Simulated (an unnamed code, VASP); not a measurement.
## Two plane-wave programs on N

```
CELL_PARAMETERS angstrom
11.00000 0.00000 0.00000
0.00000 11.50000 0.00000
0.00000 0.00000 12.00000
ATOMIC_POSITIONS crystal
N 0.50000 0.50000 0.45408
N 0.50000 0.50000 0.54467
```

Alike in both runs: task single point; functional PBE; k mesh 1 × 1 × 1; no spin polarisation.

```csv
,VASP,unnamed code
version,VASP 6.6.1,unnamed code
potentials or method,"VASP PAW PBE potentials, release 64 (N_h)","scalar-relativistic, plane waves, PAW"
plane-wave cutoff (eV),1000,600
occupations,"gaussian, width 0.01 eV",fixed
valence electrons in the cell,10,10
```

```tsv
	VASP	unnamed code	unnamed code less VASP
rms of the force components (eV/Å)	1.365	1.282	-0.0822
```

Atom by atom the forces differ by 0.082 eV/Å (rms over components).

Run times:

|  | VASP | unnamed code |
| --- | --- | --- |
| wall time | not given | 3.4 s |
| run on | 1 core | 4 threads |
| processor | Intel Xeon Platinum 8375C (Ice Lake) | AMD EPYC 7R43 (Zen 3) |
| launch command | `mpirun -np 1 vasp_gam > vasp.out` | `dft run input.yaml --threads 4 --pin off --max-ram 10240MiB --backend cpu --events-out ev --progress --plain --runs-dir out` |

Each time is that of a single run on a shared host, so it is rough. A run may also have computed things that aren't shown. The unnamed code was a development build.
